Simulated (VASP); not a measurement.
# Cs3N (Pm-3m) in VASP: notebook

Runs on Cs3N. Level: PBE. Tasks: single point.

Everything below comes from runs of VASP 6.6.1. Logs are shortened: lines on timing, memory, paths and dates and some standing lists are left out, and cuts for length are marked.

**1. The cell of the first run**

It takes space group Pm-3m (No. 221, cubic). The conventional cell has a = 5.229 Å, b = 5.229 Å, c = 5.229 Å, α = 90.00°, β = 90.00°, γ = 90.00°. Within 4.9 Å of Cs (site symmetry 4/mmm) lie 8 Cs at 3.70 Å and 4 N at 3.70 Å. Within 4.9 Å of N (site symmetry m-3m) lie 12 Cs at 3.70 Å.

The cell was generated, and may not be a known phase.

**2. Single point, PBE**

INCAR

```
ALGO = Normal
EDIFF = 1E-6
ENCUT = 600
GGA = PE
GGA_COMPAT = False
ISIF = 2
ISMEAR = 0
LASPH = True
LCHARG = False
LREAL = False
LWAVE = False
NBANDS = 24
NELM = 120
PREC = Accurate
SIGMA = 0.15
```

KPOINTS

```
k-points
0
Gamma
  3 3 3
```

POSCAR

```
Cs3N
1.0
    5.2289478434      0.0000000000      0.0000000000
    0.0000000000      5.2289478434      0.0000000000
    0.0000000000      0.0000000000      5.2289478434
Cs N
3 1
Direct
    0.5000000000      0.0000000000      0.0000000000
    0.0000000000      0.5000000000      0.0000000000
    0.0000000000      0.0000000000      0.5000000000
    0.5000000000      0.5000000000      0.5000000000
```

Potentials or basis: VASP PAW PBE potentials, release 64 (Cs_sv, N).

On the command line:

```sh
cat potpaw_PBE.64/Cs_sv/POTCAR potpaw_PBE.64/N/POTCAR > POTCAR
mpirun -np 1 vasp_std > vasp.out
```

OUTCAR:

```text
EDIFF = 1E-6
   ENCUT = 600
   GGA = PE
   ISIF = 2
   ISMEAR = 0
   LASPH = True
   LREAL = False
   NELM = 120
   PREC = Accurate

 ion  position               nearest neighbor table
   1  0.500  0.000  0.000-
   2  0.000  0.500  0.000-
   3  0.000  0.000  0.500-
   4  0.500  0.500  0.500-

  LATTYP: Found a simple cubic cell.
 ALAT       =     5.2289478434

  Lattice vectors:

 A1 = (   5.2289478434,   0.0000000000,   0.0000000000)
 A2 = (   0.0000000000,   5.2289478434,   0.0000000000)
 A3 = (   0.0000000000,   0.0000000000,   5.2289478434)

Analysis of symmetry for initial positions (statically):
=====================================================================
 Subroutine PRICEL returns:
 Original cell was already a primitive cell.

 Routine SETGRP: Setting up the symmetry group for a
 simple cubic supercell.

 Subroutine GETGRP returns: Found 48 space group operations
 (whereof 48 operations were pure point group operations)
 out of a pool of 48 trial point group operations.

The static configuration has the point symmetry O_h .

Analysis of symmetry for dynamics (positions and initial velocities):
=====================================================================
 Subroutine PRICEL returns:
 Original cell was already a primitive cell.

 Routine SETGRP: Setting up the symmetry group for a
 simple cubic supercell.

 Subroutine GETGRP returns: Found 48 space group operations
 (whereof 48 operations were pure point group operations)
 out of a pool of 48 trial point group operations.

The dynamic configuration has the point symmetry O_h .

 Subroutine INISYM returns: Found 48 space group operations
 (whereof 48 operations are pure point group operations),
 and found     1 'primitive' translations

----------------------------------------------------------------------------------------

                                     Primitive cell

  volume of cell :     142.9693

  direct lattice vectors                    reciprocal lattice vectors
     5.228947843  0.000000000  0.000000000     0.191243063  0.000000000  0.000000000
     0.000000000  5.228947843  0.000000000     0.000000000  0.191243063  0.000000000
     0.000000000  0.000000000  5.228947843     0.000000000  0.000000000  0.191243063

  length of vectors
     5.228947843  5.228947843  5.228947843     0.191243063  0.191243063  0.191243063

  position of ions in fractional coordinates (direct lattice)
     0.500000000  0.000000000  0.000000000
     0.000000000  0.500000000  0.000000000
     0.000000000  0.000000000  0.500000000
     0.500000000  0.500000000  0.500000000

  ion indices of the primitive-cell ions
   primitive index   ion index
                 1           1
                 2           2
                 3           3
                 4           4

----------------------------------------------------------------------------------------

 KPOINTS: k-points

Automatic generation of k-mesh.
 Grid dimensions read from file:
 generate k-points for:    3    3    3

 Generating k-lattice:

  Cartesian coordinates                     Fractional coordinates (reciprocal lattice)
     0.063747688  0.000000000  0.000000000     0.333333333  0.000000000  0.000000000
     0.000000000  0.063747688  0.000000000     0.000000000  0.333333333  0.000000000
     0.000000000  0.000000000  0.063747688     0.000000000  0.000000000  0.333333333

  Length of vectors
     0.063747688  0.063747688  0.063747688

  Shift w.r.t. Gamma in fractional coordinates (k-lattice)
     0.000000000  0.000000000  0.000000000

 Subroutine IBZKPT returns following result:
 ===========================================

 Found      4 irreducible k-points:

 Following reciprocal coordinates:
            Coordinates               Weight
  0.000000  0.000000  0.000000      1.000000
  0.333333  0.000000  0.000000      6.000000
  0.333333  0.333333  0.000000     12.000000
  0.333333  0.333333  0.333333      8.000000
   k-points           NKPTS =      4   k-points in BZ     NKDIM =      4   number of bands    NBANDS=     24
   number of dos      NEDOS =    301   number of ions     NIONS =      4
   total plane-waves  NPLWV =  74088
   dimension x,y,z NGX =    42 NGY =   42 NGZ =   42
   dimension x,y,z NGXF=    84 NGYF=   84 NGZF=   84
   ions per type =               3   1
   NGX,Y,Z   is equivalent  to a cutoff of  13.35, 13.35, 13.35 a.u.
   NGXF,Y,Z  is equivalent  to a cutoff of  26.71, 26.71, 26.71 a.u.
 SYSTEM =  unknown system
   PREC   = accura    normal or accurate (medium, high low for compatibility)
   ISTART =      0    job   : 0-new  1-cont  2-samecut
   ICHARG =      2    charge: 1-file 2-atom 10-const
   ISPIN  =      1    spin polarized calculation?
   LNONCOLLINEAR =      F non collinear calculations
   LSORBIT =      F    spin-orbit coupling
   LASPH  =      T    aspherical Exc in radial PAW
   ENCUT  =  600.0 eV  44.10 Ry    6.64 a.u.  10.44 10.44 10.44*2*pi/ulx,y,z
   NELM   =    120;   NELMIN=  2; NELMDL= -5     # of ELM steps
   EDIFF  = 0.1E-05   stopping-criterion for ELM
   LREAL  =      F    real-space projection
   EDIFFG = 0.1E-04   stopping-criterion for IOM
   NSW    =      0    number of steps for IOM
   IBRION =     -1    ionic relax: 0-MD 1-quasi-New 2-CG
   NFREE  =      0    steps in history (QN), initial steepest desc. (CG)
   ISIF   =      2    stress and relaxation
   ISYM   =      2    0-nonsym 1-usesym 2-fastsym
   POTIM  = 0.5000    time-step for ionic-motion
   TEBEG  =    0.0;   TEEND  =   0.0 temperature during run
   PSTRESS=    0.0 pullay stress
   NELECT =      32.0000    total number of electrons
   NUPDOWN=      -1.0000    fix difference up-down
   EMIN   =  10.00;   EMAX   =-10.00  energy-range for DOS
   EFERMI =   0.00;   METHOD = LEGACY
   ISMEAR =     0;   SIGMA  =   0.15  broadening in eV -4-tet -1-fermi 0-gaus
   EFERMI_NEDOS =   21; number of points for ismear=-14 and -15
   IALGO  =     38    algorithm
   IMIX   =      4    mixing-type and parameters
     AMIX     =   0.40;   BMIX     =  1.00
     AMIX_MAG =   1.60;   BMIX_MAG =  1.00
  volume/ion in A,a.u.               =      35.74       241.20
  Fermi-wavevector in a.u.,A,eV,Ry     =   0.993979  1.878348 13.442476  0.987994
  Thomas-Fermi vector in A             =   2.125898
   LORBIT       =      0    0 simple, 1 ext, 2 COOP (PROOUT), +10 PAW based schemes
   GGA     = PE    functional components
   LHFCALC =     F    Hartree Fock is set to
   AEXX    =    0.0000 exact exchange contribution
   IVDW    =     0    specifies the selected vdW correction
   LEPSILON=     F    determine dielectric tensor
   LRPA    =     F    only Hartree local field effects (RPA)
 non-spin polarized calculation
 Gauss-broadening in eV      SIGMA  =   0.15
  energy-cutoff  :      600.00
  volume of cell :      142.97
 maximum number of plane-waves:      4801
 NGX is ok and might be reduce to    42

 number of electron      31.9999997 magnetization

 Free energy of the ion-electron system (eV)
  ---------------------------------------------------
  ext. energy  EPLUGINS =         0.00000000
  ---------------------------------------------------
  free energy    TOTEN  =        -6.94024855 eV

  energy without entropy =       -6.88673193  energy(sigma->0) =       -6.91349024

 E-fermi :   3.2439     XC(G=0):  -8.5976

 val. band max:        3.1655801405   @ k =   0.3333   0.3333   0.3333
 cond. band min:       3.3730398394   @ k =   0.0000   0.0000   0.0000
 fundamental gap:      0.2074596990
 Fermi energy:         3.2439129498

 k-point     1 :       0.0000    0.0000    0.0000
  band No.  band energies     occupation
      1     -20.7119      2.00000
      2     -20.0877      2.00000
      3     -20.0877      2.00000
      4      -8.3086      2.00000
      5      -8.3086      2.00000
      6      -8.3086      2.00000
[... 16 lines left out ...]
     23       4.4467      0.00000
     24       8.8353      0.00000

 k-point     2 :       0.3333    0.0000    0.0000
  band No.  band energies     occupation
      1     -20.5871      2.00000
      2     -20.2263      2.00000
      3     -20.0849      2.00000
      4      -8.0927      2.00000
      5      -8.0927      2.00000
      6      -8.0824      2.00000
[... 16 lines left out ...]
     23       5.7086      0.00000
     24       7.6537      0.00000

 k-point     3 :       0.3333    0.3333    0.0000
  band No.  band energies     occupation
      1     -20.4789      2.00000
      2     -20.2471      2.00000
      3     -20.1731      2.00000
      4      -8.4268      2.00000
      5      -8.0350      2.00000
      6      -7.8424      2.00000
[... 16 lines left out ...]
     23       6.5985      0.00000
     24       7.1034      0.00000

 k-point     4 :       0.3333    0.3333    0.3333
  band No.  band energies     occupation
      1     -20.4032      2.00000
      2     -20.2429      2.00000
      3     -20.2429      2.00000
      4      -8.9251      2.00000
      5      -8.0393      2.00000
      6      -7.7656      2.00000
[... 16 lines left out ...]
     23       6.4040      0.00000
     24       7.7803      0.00000

------------------------ aborting loop because EDIFF is reached ----------------------------------------

  FORCE on cell =-STRESS in cart. coord.  units (eV):
  Direction    XX          YY          ZZ          XY          YZ          ZX
  --------------------------------------------------------------------------------------
  -------------------------------------------------------------------------------------
  Total        0.6869785      0.6869785      0.6869785     -0.0000000     -0.0000000      0.0000000
  in kB        7.6985829      7.6985829      7.6985829     -0.0000000     -0.0000000      0.0000000
  external PRESSURE =       7.6985829 kB  Pullay stress =       0.0000000 kB

 VOLUME and BASIS-vectors are now :
 -----------------------------------------------------------------------------
  energy-cutoff  :      600.00
  volume of cell :      142.97
      direct lattice vectors                 reciprocal lattice vectors
     5.228947843  0.000000000  0.000000000     0.191243063  0.000000000  0.000000000
     0.000000000  5.228947843  0.000000000     0.000000000  0.191243063  0.000000000
     0.000000000  0.000000000  5.228947843     0.000000000  0.000000000  0.191243063

 POSITION                                       TOTAL-FORCE (eV/Angst)
 -----------------------------------------------------------------------------------
      2.61447      0.00000      0.00000         0.000000      0.000000      0.000000
      0.00000      2.61447      0.00000         0.000000      0.000000      0.000000
      0.00000      0.00000      2.61447         0.000000      0.000000      0.000000
      2.61447      2.61447      2.61447         0.000000      0.000000      0.000000
 -----------------------------------------------------------------------------------
    total drift:                                0.000000      0.000000     -0.000000

  FREE ENERGIE OF THE ION-ELECTRON SYSTEM (eV)
  ---------------------------------------------------
  free  energy   TOTEN  =        -6.9402485451 eV

  energy  without entropy=       -6.8867319332  energy(sigma->0) =       -6.91349024
```

It took 34 s on 1 thread of Intel Xeon 8259CL, shared host; peak memory 0.25 GiB.

What came out:

```yaml
Free_energy: -6.9402 eV
Pressure: 0.8 GPa
Band_gap_on_the_k_mesh: zero (bands 16 and 17 overlap by 0.30 eV)
```

Levels at points of the mesh, in eV from the Fermi level:
```csv
k point,band 13,band 14,band 15,band 16,band 17,band 18,band 19,band 20
"(0.00, 0.00, 0.00)",-9.49,-1.55,0.13,0.13,0.13,0.89,1.02,1.02
```

Caveat: the k points lie up to 0.40 Å⁻¹ apart; semilocal functionals underestimate gaps, and a narrow one can read as zero; spin-orbit coupling is left out, which moves the levels of the heavy elements.

**3. Single point, PBE**

This run uses another cell than the first one, of 37.98 Å³/atom.

INCAR

```
PREC     = Accurate       # precision mode
ENCUT    = 600            # plane-wave cutoff, eV
EDIFF    = 1E-6           # SCF threshold, eV
ISMEAR   = 0              # smearing method
SIGMA    = 0.15           # smearing width, eV
LREAL    = F              # projectors in reciprocal space
LASPH    = T              # aspherical terms in the spheres
NELM     = 120            # most SCF steps
ALGO     = Normal         # electronic algorithm
ISIF     = 2              # what is computed and relaxed
LWAVE    = F              # write WAVECAR
LCHARG   = T              # write CHGCAR
GGA      = PE             # functional
LELF     = T              # ELF
LVHAR    = T            
NBANDS   = 24             # bands
GGA_COMPAT= F
```

KPOINTS

```
regular mesh
0
Gamma
  3 3 3
```

POSCAR

```
Cs3N
1.0
    5.3359106587      0.0000000000      0.0000000000
    0.0000000000      5.3359106587      0.0000000000
    0.0000000000      0.0000000000      5.3359106587
Cs N
3 1
Direct
    0.0000000000      0.5000000000      0.5000000000
    0.5000000000      0.0000000000      0.5000000000
    0.5000000000      0.5000000000      0.0000000000
    0.0000000000      0.0000000000      0.0000000000
```

Potentials or basis: VASP PAW PBE potentials, release 64 (Cs_sv, N).

On the command line:

```sh
cat potpaw_PBE.64/Cs_sv/POTCAR potpaw_PBE.64/N/POTCAR > POTCAR
mpirun -np 1 vasp_std > vasp.out
```

Run time: 62 s. Hardware: 1 thread of Intel Xeon 8259CL, shared host; peak memory 0.31 GiB.

It converged, with:

* Free energy: -6.9649 eV
* Pressure: 0.1 GPa
* Band gap on the k mesh: zero (bands 16 and 17 overlap by 0.27 eV)

Levels at points of the mesh, in eV from the Fermi level:
| k point | band 13 | band 14 | band 15 | band 16 | band 17 | band 18 | band 19 | band 20 |
| --- | --- | --- | --- | --- | --- | --- | --- | --- |
| (0.00, 0.00, 0.00) | -9.65 | -1.55 | 0.12 | 0.12 | 0.12 | 0.71 | 1.05 | 1.05 |

Caveat: the k points lie up to 0.39 Å⁻¹ apart; semilocal functionals underestimate gaps, and a narrow one can read as zero; spin-orbit coupling is left out, which moves the levels of the heavy elements.

**4. Single point, PBE**

This run uses another cell than the first one, of 55.88 Å³/atom.

INCAR

```
PREC     = Accurate       # precision mode
ENCUT    = 600            # plane-wave cutoff, eV
EDIFF    = 1E-6           # SCF threshold, eV
ISMEAR   = 0              # smearing method
SIGMA    = 0.15           # smearing width, eV
LREAL    = False          # projectors in reciprocal space
LASPH    = True           # aspherical terms in the spheres
NELM     = 120            # most SCF steps
ALGO     = Normal         # electronic algorithm
ISIF     = 2              # what is computed and relaxed
LWAVE    = False          # write WAVECAR
LCHARG   = True           # write CHGCAR
GGA      = PE             # functional
LELF     = True           # ELF
LVHAR    = True         
NBANDS   = 24             # bands
GGA_COMPAT= False
```

KPOINTS is that of step 3.

POSCAR

```
Cs3N
1.0
    6.0686950260      0.0000000000      0.0000000000
    0.0000000000      6.0686950260      0.0000000000
    0.0000000000      0.0000000000      6.0686950260
Cs N
3 1
Direct
    0.0000000000      0.5000000000      0.5000000000
    0.5000000000      0.0000000000      0.5000000000
    0.5000000000      0.5000000000      0.0000000000
    0.5000000000      0.5000000000      0.5000000000
```

On the command line:

```sh
cat potpaw_PBE.64/Cs_sv/POTCAR potpaw_PBE.64/N/POTCAR > POTCAR
mpirun -np 1 vasp_std > vasp.out
```

It took 62 s on 1 thread of Intel Xeon 8259CL, shared host; peak memory 0.32 GiB.

The run converged. Its results:

```
Free energy            : -8.6175 eV
Pressure               : 0.5 GPa
Band gap on the k mesh : zero (bands 16 and 17 overlap by 0.11 eV)
```

Levels at points of the mesh, in eV from the Fermi level:
| k point | band 13 | band 14 | band 15 | band 16 | band 17 | band 18 |
| --- | --- | --- | --- | --- | --- | --- |
| (0.00, 0.00, 0.00) | -9.31 | -1.22 | 0.12 | 0.12 | 0.12 | 1.02 |

Caveat: semilocal functionals underestimate gaps, and a narrow one can read as zero; spin-orbit coupling is left out, which moves the levels of the heavy elements.

**5. The runs side by side**

```csv
cell,gap on the mesh (eV),pressure (GPa)
"a = 5.229 Å, 4 atoms, atomic positions A",none,0.8
"a = 5.336 Å, 4 atoms, atomic positions A",none,0.1
"a = 6.069 Å, 4 atoms, atomic positions B",none,0.5
```

Alike in all rows: task single point; level PBE; potentials or basis VASP PAW PBE potentials, release 64 (Cs_sv, N); no spin polarisation; k mesh 3 × 3 × 3; cutoff (eV) 600; smearing gaussian 0.15 eV.

Caveats: some runs use coarse meshes; semilocal functionals underestimate gaps, and a narrow one can read as zero; spin-orbit coupling is left out, which moves the levels of the heavy elements.

Total energies depend on the potentials used, so only differences within one code and one set of settings carry meaning.

The gap in the log of VASP goes by the Fermi energy; the results here count the filled bands.